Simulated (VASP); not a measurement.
Set up this calculation in VASP 6.6.1, as the native input.

```yaml
Task: single point
Functional: r2SCAN
Potentials_or_basis: VASP PAW PBE potentials, release 64 (Fe)
Cutoff: 520 eV
k_mesh: 18 × 18 × 18
Occupations: fermi-dirac, width 0.1 eV
Spin: no spin polarisation
Dipole_correction: no
Further_INCAR_settings: ALGO = Normal; EDIFF = 1e-07; NBANDS = 10
```

Fe:

```
CELL_PARAMETERS angstrom
0.00000 1.72872 1.72872
1.72872 0.00000 1.72872
1.72872 1.72872 0.00000
ATOMIC_POSITIONS crystal
Fe 0.00000 0.00000 0.00000
```

This cell differs from its parent crystal: volume scaled by 1.04.

One way to write it, as run:

POSCAR

```
Fe
1.0
    0.0000000000      1.7287231118      1.7287231118
    1.7287231118      0.0000000000      1.7287231118
    1.7287231118      1.7287231118      0.0000000000
Fe
1
Direct
    0.0000000000      0.0000000000      0.0000000000
```

INCAR.step1

```
SYSTEM = Fe
  ALGO = Normal
  EDIFF = 1E-4
  ENCUT = 520
  GGA = PE
  ISMEAR = -1
  LASPH = .True.
  LCHARG = .False.
  LREAL = .False.
  LWAVE = .True.
  NBANDS = 10
  NELM = 60
  PREC = Accurate
  SIGMA = 0.1
```

INCAR.step2

```
SYSTEM = Fe
  ALGO = Normal
  EDIFF = 1E-7
  ENCUT = 520
  ISIF = 2
  ISMEAR = -1
  ISTART = 1
  LASPH = .True.
  LCHARG = .True.
  LELF = .True.
  LMIXTAU = .True.
  LREAL = .False.
  LVHAR = .True.
  LWAVE = .False.
  METAGGA = R2SCAN
  NBANDS = 10
  NELM = 60
  PREC = Accurate
  SIGMA = 0.1
```

KPOINTS

```
k-points
0
Gamma
  18 18 18
  0 0 0
```

Potentials or basis: VASP PAW PBE potentials, release 64 (Fe).

Command:

```sh
$ cat potpaw_PBE.64/Fe/POTCAR > POTCAR
$ cp INCAR.step1 INCAR
$ mpirun -np 1 vasp_std > vasp.out
$ cp INCAR.step2 INCAR
$ mpirun -np 1 vasp_std > vasp.out
```

Results of the run:

| Quantity | Value |
| --- | --- |
| Pressure | -10.7 GPa |
| Band gap on the k mesh | zero (band 4 reaches 7.84 eV, above the bottom of band 5 at 5.82 eV) |

Caveat: the PAW data sets were made with another functional, which shifts forces and pressure a little; the run has no spin polarisation.

Run time: 44 s on 1 thread of Intel(R) Xeon(R) Platinum 8488C (Sapphire Rapids), with other jobs on the host, peak memory 0.13 GiB.
